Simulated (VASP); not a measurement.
Here is a VASP 6.6.1 calculation.

INCAR

```
PREC = Accurate
ENCUT = 400
EDIFF = 1E-6
ISMEAR = 0
SIGMA = 0.1
LREAL = F
LASPH = T
NELM = 120
ALGO = Normal
ISIF = 2
LWAVE = F
LCHARG = T
LDIPOL = T
IDIPOL = 3
DIPOL = 0.5 0.5 0.500
GGA = PE
IVDW = 12
LELF = T
LVHAR = T
LVACPOTAV = T
NBANDS = 15
GGA_COMPAT = F
NELMDL = -8
```

KPOINTS

```
regular mesh
0
Gamma
  9 9 1
```

POSCAR

```
SiSeS
1.0
    3.0619665600      0.0000000000      0.0000000000
   -1.5309832800      2.6517408265      0.0000000000
    0.0000000000      0.0000000000     32.0000000000
Si S Se
1 1 1
Direct
    0.0000000000      0.0000000000      0.5000000000
    0.3333333333      0.6666666667      0.5405787626
    0.6666666667      0.3333333333      0.4594212374
```

Potentials or basis: VASP PAW PBE potentials, release 64 (Si, S, Se).

Launch:

```sh
$ cat potpaw_PBE.64/Si/POTCAR potpaw_PBE.64/S/POTCAR potpaw_PBE.64/Se/POTCAR > POTCAR
$ mpirun -np 1 vasp_std > vasp.out
```

**Question.** What does it give for the largest force?

**Answer.** 5.043 eV/Å.

**Question.** Estimate the band gap on the k mesh.

**Answer.** 0.80 eV (least direct gap 1.95 eV).

**Question.** Estimate the dispersion energy per atom.

**Answer.** -0.329 eV.

Forces on the atoms (eV/Å):
```
Si   0.000  0.000  3.132
S    0.000  0.000  1.911
Se   0.000  0.000 -5.043
```

Time and hardware: the PBE+D3(BJ) single point behind this (3 atoms in its input) took 1.9 min of wall time on one MPI rank of Intel Xeon 8481C. The host was shared, so the time is rough.
